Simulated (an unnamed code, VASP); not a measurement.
# BaTiO3: VASP beside the unnamed code

The input INCAR:

```
SYSTEM = BaTiO3
PREC     = Accurate       ! precision mode
ENCUT    = 1340           ! plane-wave cutoff, eV
EDIFF    = 1E-6           ! SCF threshold, eV
ISMEAR   = 0              ! smearing method
SIGMA    = 0.05           ! smearing width, eV
LREAL    = .FALSE.        ! projectors in reciprocal space
LASPH    = .TRUE.         ! aspherical terms in the spheres
NELM     = 120            ! most SCF steps
ALGO     = Normal         ! electronic algorithm
ISIF     = 2              ! what is computed and relaxed
LWAVE    = .FALSE.        ! write WAVECAR
LCHARG   = .FALSE.        ! write CHGCAR
GGA      = PE             ! functional
NBANDS   = 28             ! bands
GGA_COMPAT= .FALSE.
```

File KPOINTS:

```
Automatic mesh
0
G
  8 8 8
  0 0 0
```

POSCAR

```
BaTiO3
1.0
    4.0192318615      0.0000000000      0.0000000000
    0.0000000000      4.0192318615      0.0000000000
    0.0000000000      0.0000000000      4.0192813204
Ba Ti O
1 1 3
Direct
    0.0000000000      0.0000000000      0.0000000000
    0.5000000000      0.5000000000      0.5000000000
    0.5000000000      0.5000000000     -0.0497601397
    0.5000000000      0.0000000000      0.5000000000
    0.0000000000      0.5000000000      0.5000000000
```

Input for the unnamed code:

```yaml
crystal:
  lattice:
    - [4.0192318615, 0.0, 0.0]
    - [0.0, 4.0192318615, 0.0]
    - [0.0, 0.0, 4.0192813204]
  atoms:
    - { symbol: Ba, position: [0.0, 0.0, 0.0] }
    - { symbol: Ti, position: [0.5, 0.5, 0.5] }
    - { symbol: O, position: [0.5, 0.5, -0.0497601397] }
    - { symbol: O, position: [0.5, 0.0, 0.5] }
    - { symbol: O, position: [0.0, 0.5, 0.5] }
basis:
  ecutwfc: 420
kpoints:
  mp_grid: { grid: [8, 8, 8] }
hamiltonian:
  xc: pbe
scf:
  occupations: { method: gaussian, width: 0.05 }
output:
  forces: true
  stress: true
  eigenvalues: true
```

Alike in both runs: task single point; functional PBE; k mesh 8 × 8 × 8; occupations gaussian, width 0.05 eV; no spin polarisation.

|  | VASP | unnamed code |
| --- | --- | --- |
| version | VASP 6.6.1 | unnamed code |
| potentials or method | VASP PAW PBE potentials, release 64 (Ba_sv, Ti_sv, O_h) | scalar-relativistic, plane waves, PAW |
| plane-wave cutoff (eV) | 1340 | 420 |
| valence electrons in the cell | 40 | 40 |

The unnamed code gave:

```
gap on the k mesh at the Fermi level (eV)                     : 1.85
least direct gap on the mesh (eV)                             : 2.12
pressure (GPa)                                                : 2.9
traceless stress, the component that is largest in VASP (GPa) : 2.88
rms of the force components (eV/Å)                            : 0.516
```

**Question.** Which values does VASP return?

**Answer.** gap on the k mesh at the Fermi level (eV): 1.79; least direct gap on the mesh (eV): 2.09; pressure (GPa): 4.4; traceless stress, the component that is largest in VASP (GPa): 2.95; rms of the force components (eV/Å): 0.522.

Atom by atom the forces differ by 0.017 eV/Å (rms over components).

Spin-orbit coupling is off throughout.

Cost of the runs:

- unnamed code: 6.1 s of wall time on 2 threads of an Intel Xeon Platinum 8259CL (Skylake/Cascade Lake), started by `dft run input.yaml --threads 2 --pin off --max-ram 5120MiB --backend cpu --events-out ev --progress --plain --runs-dir out`.

Each time is that of a single run on a shared host, so it is rough. A time includes anything else that the run computed. The unnamed code was a development build.
